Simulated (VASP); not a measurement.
# KF (Fm-3m) in VASP: further runs, part 2 of 2

VASP 6.6.1. The steps go on from the part before.

## 4. Electric field gradients, r2SCAN

POSCAR reads:

```
KF
1.0
    0.0000000000      2.6544134050      2.6544134050
    2.6544134050      0.0000000000      2.6544134050
    2.6544134050      2.6544134050      0.0000000000
K F
1 1
Direct
    0.0000000000      0.0000000000      0.0000000000
    0.5000000000      0.5000000000      0.5000000000
```

INCAR.step1 reads:

```
PREC     = Accurate       # precision mode
ENCUT    = 520            # plane-wave cutoff, eV
ISMEAR   = -1             # smearing method
SIGMA    = 0.02           # smearing width, eV
LREAL    = F              # projectors in reciprocal space
LASPH    = T              # aspherical terms in the spheres
NELM     = 80             # most SCF steps
NBANDS   = 15             # bands
GGA      = PE             # functional
ALGO     = Normal         # electronic algorithm
EDIFF    = 1E-4           # SCF threshold, eV
LWAVE    = T              # write WAVECAR
LCHARG   = F              # write CHGCAR
```

INCAR.step2 reads:

```
PREC     = Accurate       # precision mode
ENCUT    = 520            # plane-wave cutoff, eV
EDIFF    = 1E-8           # SCF threshold, eV
ISMEAR   = -1             # smearing method
SIGMA    = 0.02           # smearing width, eV
LREAL    = F              # projectors in reciprocal space
LASPH    = T              # aspherical terms in the spheres
NELM     = 80             # most SCF steps
ALGO     = Normal         # electronic algorithm
ISIF     = 2              # what is computed and relaxed
LWAVE    = F              # write WAVECAR
LCHARG   = F              # write CHGCAR
METAGGA  = R2SCAN         # meta-GGA
LMIXTAU  = T            
LEFG     = T            
NBANDS   = 15             # bands
ISTART   = 1
```

KPOINTS reads:

```
regular mesh
0
Gamma
  7 7 7
```

Potentials or basis: VASP PAW PBE potentials, release 64 (K_sv, F).

Launch:

```
cat potpaw_PBE.64/K_sv/POTCAR potpaw_PBE.64/F/POTCAR > POTCAR
cp INCAR.step1 INCAR
mpirun -np 1 vasp_std > vasp.out
cp INCAR.step2 INCAR
mpirun -np 1 vasp_std > vasp.out
```

OUTCAR:

```text
PREC = Accurate
   ENCUT = 520
   EDIFF = 1E-8
   ISMEAR = -1
   LREAL = F
   LASPH = T
   NELM = 80
   ISIF = 2
   METAGGA = R2SCAN
   ISTART = 1

 ion  position               nearest neighbor table
   1  0.000  0.000  0.000-   2 2.65   2 2.65   2 2.65   2 2.65   2 2.65   2 2.65
   2  0.500  0.500  0.500-   1 2.65   1 2.65   1 2.65   1 2.65   1 2.65   1 2.65

  LATTYP: Found a face centered cubic cell.
 ALAT       =     5.3088268100

  Lattice vectors:

 A1 = (   0.0000000000,   2.6544134050,   2.6544134050)
 A2 = (   2.6544134050,   0.0000000000,   2.6544134050)
[... 564 lines left out ...]
  ---------------------------------------------------
  free  energy   TOTEN  =       -14.9725913720 eV

  energy  without entropy=      -14.9725913720  energy(sigma->0) =      -14.97259137

 Electric field gradients (V/A^2)
---------------------------------------------------------------------
 ion       V_xx      V_yy      V_zz      V_xy      V_xz      V_yz
---------------------------------------------------------------------
   1      -0.000    -0.000     0.000     0.000     0.000     0.000
   2      -0.000    -0.000    -0.000     0.007     0.007     0.007
---------------------------------------------------------------------

 Electric field gradients after diagonalization (V/A^2)
 (convention: |V_zz| > |V_xx| > |V_yy|)
----------------------------------------------------------------------
 ion       V_xx      V_yy      V_zz     asymmetry (V_yy - V_xx)/ V_zz
----------------------------------------------------------------------
   1      -0.000    -0.000     0.001       0.000
   2      -0.007    -0.007     0.013       0.000
----------------------------------------------------------------------

           NMR quadrupolar parameters

 Cq : quadrupolar parameter    Cq=e*Q*V_zz/h
 eta: asymmetry parameters     (V_yy - V_xx)/ V_zz
 Q  : nuclear electric quadrupole moment in mb (millibarn)
----------------------------------------------------------------------
 ion       Cq(MHz)       eta       Q (mb)
----------------------------------------------------------------------
   1       0.000       0.000       1.000
   2       0.000       0.000       1.000
----------------------------------------------------------------------
```

OUTCAR.step1:

```text
PREC = Accurate
   ENCUT = 520
   ISMEAR = -1
   LREAL = F
   LASPH = T
   NELM = 80
[... 571 lines left out ...]
 -----------------------------------------------------------------------------------
      0.00000      0.00000      0.00000         0.000000     -0.000000      0.000000
      2.65441      2.65441      2.65441        -0.000000      0.000000     -0.000000
 -----------------------------------------------------------------------------------
    total drift:                                0.000000      0.000000      0.000000

  FREE ENERGIE OF THE ION-ELECTRON SYSTEM (eV)
  ---------------------------------------------------
  free  energy   TOTEN  =        -8.2808922593 eV

  energy  without entropy=       -8.2808922593  energy(sigma->0) =       -8.28089226
```

OSZICAR.step1:

```text
N       E                     dE             d eps       ncg     rms          rms(c)
DAV:   1     0.111320825483E+03    0.11132E+03   -0.83041E+03   600   0.104E+03
DAV:   2    -0.499779866496E+01   -0.11632E+03   -0.10727E+03   811   0.286E+02
DAV:   3    -0.943673801380E+01   -0.44389E+01   -0.44209E+01   768   0.497E+01
DAV:   4    -0.953773996563E+01   -0.10100E+00   -0.10100E+00   825   0.740E+00
DAV:   5    -0.953917641066E+01   -0.14364E-02   -0.14364E-02   801   0.725E-01    0.636E+00
DAV:   6    -0.831035515863E+01    0.12288E+01   -0.34719E+00   649   0.150E+01    0.414E+00
DAV:   7    -0.828227320256E+01    0.28082E-01   -0.66081E-02   733   0.223E+00    0.233E+00
DAV:   8    -0.827868693861E+01    0.35863E-02   -0.49948E-02   684   0.222E+00    0.193E-01
DAV:   9    -0.828022334517E+01   -0.15364E-02   -0.38790E-03   775   0.516E-01    0.124E-01
DAV:  10    -0.828077177186E+01   -0.54843E-03   -0.46842E-04   628   0.189E-01    0.598E-02
DAV:  11    -0.828089406193E+01   -0.12229E-03   -0.12444E-04   624   0.946E-02    0.194E-02
DAV:  12    -0.828089225932E+01    0.18026E-05   -0.11673E-05   468   0.375E-02
   1 F= -.82808923E+01 E0= -.82808923E+01  d E =-.929383E-11
```

Run time: 42 s. Hardware: 1 thread of Intel Xeon Platinum 8488C (Sapphire Rapids), shared host; peak memory 0.16 GiB.

What came out:

- Free energy: -14.9726 eV
- Pressure: 0.2 GPa
- Band gap on the k mesh: 6.94 eV
- Largest electric field gradient by atom: under 0.05 V/Å² on every atom

Levels at points of the mesh, in eV from the valence-band top:
```
           k point  band 6  band 7  band 8  band 9  band 10  band 11
(0.00, 0.00, 0.00)    0.00    0.00    0.00    6.94    11.51    11.51
```

Caveat: the PAW data sets were made with another functional, which shifts forces and pressure a little.

## 5. Summary

| k mesh | gap on the mesh (eV) | pressure (GPa) |
| --- | --- | --- |
| 3 × 3 × 3 | 6.93 | 0.2 |
| 4 × 4 × 4 | 6.94 | 0.2 |
| 7 × 7 × 7 | 6.94 | 0.2 |

Alike in all rows: task electric field gradients; level r2SCAN; potentials or basis VASP PAW PBE potentials, release 64 (K_sv, F); no spin polarisation; cell as given; cutoff (eV) 520; smearing fermi-dirac 0.02 eV.

Caveats: some runs use coarse meshes; the PAW data sets were made with another functional, which shifts forces and pressure a little.

Total energies depend on the potentials used, so only differences within one code and one set of settings carry meaning.
